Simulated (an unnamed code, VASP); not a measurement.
Sb: VASP beside the unnamed code

```
CELL_PARAMETERS angstrom
4.06850 0.00000 0.00000
-2.03425 3.52342 0.00000
0.00000 0.00000 27.10000
ATOMIC_POSITIONS crystal
Sb 0.33333 0.66667 0.25830
Sb 0.66667 0.33333 0.31919
```

Alike in both runs: functional PBE; dispersion D3(BJ); k mesh 12 × 12 × 1; occupations gaussian, width 0.03 eV; no spin polarisation.

The unnamed code relaxed the structure, and its values are those at the end. VASP's run is a single point on that final structure, the one shown.

|  | VASP | unnamed code |
| --- | --- | --- |
| version | VASP 6.6.1 | unnamed code |
| potentials or method | VASP PAW PBE potentials, release 64 (Sb_d_GW) | scalar-relativistic, plane waves, PAW |
| plane-wave cutoff (eV) | 400 | 420 |
| valence electrons in the cell | 30 | 30 |

The unnamed code gave:

| Item | Value |
| --- | --- |
| gap on the k mesh at the Fermi level (eV) | 1.18 |
| least direct gap on the mesh (eV) | 1.67 |

Q: Which values does VASP return?

A: gap on the k mesh at the Fermi level (eV): 1.18; least direct gap on the mesh (eV): 1.66.

The unnamed code's warnings: slab cell height set, structure snapped to symmetry.

Spin-orbit coupling is off throughout.

Cost of the runs:

|  | VASP | unnamed code |
| --- | --- | --- |
| wall time | not given | 22 s |
| run on | 1 core | 2 threads |
| processor | Intel Xeon Platinum 8259CL (Skylake/Cascade Lake) | Arm Neoverse V2 |
| launch command | `mpirun -np 1 vasp_std > vasp.out` | `dft run input.yaml --threads 2 --pin off --max-ram 5120MiB --backend cpu --events-out ev --progress --plain --runs-dir out` |

Each time is that of a single run on a host shared with other jobs, which can slow it. The unnamed code's time covers its whole relaxation, of 4 steps. The unnamed code was a development build. These times show the scale of the cost.
